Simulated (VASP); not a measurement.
Write the native input for VASP 6.6.1 that does the following.

```yaml
Task: single point
Functional: PBE
Dispersion: D3(BJ)
Potentials_or_basis: VASP PAW PBE potentials, release 64 (Te, Bi_d)
Cutoff: 520 eV
k_mesh: 6 × 6 × 1
Occupations: gaussian, width 0.1 eV
Spin: no spin polarisation
Dipole_correction: yes
Further_INCAR_settings: ALGO = Normal; EDIFF = 1e-06; NBANDS = 59
```

The structure of Bi2Te3 lies in POSCAR:

```
Bi2Te3
1.0
    4.3859346053      0.0000000000      0.0000000000
   -2.1929673026      3.7983307875      0.0000000000
    0.0000000000      0.0000000000     61.2372151237
Te Bi
6 4
Direct
    0.0000000000      0.0000000000      0.3561446048
    0.6666666667      0.3333333333      0.4174903970
    0.3333333333      0.6666666667      0.4788361891
    0.6666666667      0.3333333333      0.5211638109
    0.3333333333      0.6666666667      0.5825096030
    0.0000000000      0.0000000000      0.6438553952
    0.3333333333      0.6666666667      0.3844307843
    0.0000000000      0.0000000000      0.4505500097
    0.0000000000      0.0000000000      0.5494499903
    0.6666666667      0.3333333333      0.6155692157
```

This cell differs from its parent crystal: a layer taken out of the bulk.

These files were run (other wordings do the same):

INCAR

```
PREC = Accurate
ENCUT = 520
EDIFF = 1E-6
ISMEAR = 0
SIGMA = 0.1
LREAL = F
LASPH = T
NELM = 80
ALGO = Normal
ISIF = 2
LWAVE = F
LCHARG = F
LDIPOL = T
IDIPOL = 3
DIPOL = 0.5 0.5 0.500
GGA = PE
IVDW = 12
NBANDS = 59
```

KPOINTS

```
regular mesh
0
Gamma
  6 6 1
```

Potentials or basis: VASP PAW PBE potentials, release 64 (Te, Bi_d).

Launch:

```bash
$ cat potpaw_PBE.64/Te/POTCAR potpaw_PBE.64/Bi_d/POTCAR > POTCAR
$ mpirun -np 1 vasp_std > vasp.out
```

Results of the run:

```yaml
Largest_force: 0.077 eV/Å
Band_gap_on_the_k_mesh: 0.56 eV
Dispersion_energy_per_atom: -0.401 eV
```

Caveat: the cell differs from its parent crystal (a layer taken out of the bulk); spin-orbit coupling is left out, which moves the levels of the heavy elements.

Run time: 31 min on 1 thread of Intel(R) Xeon(R) Processor (Emerald Rapids), with other jobs on the host, peak memory 1.2 GiB.
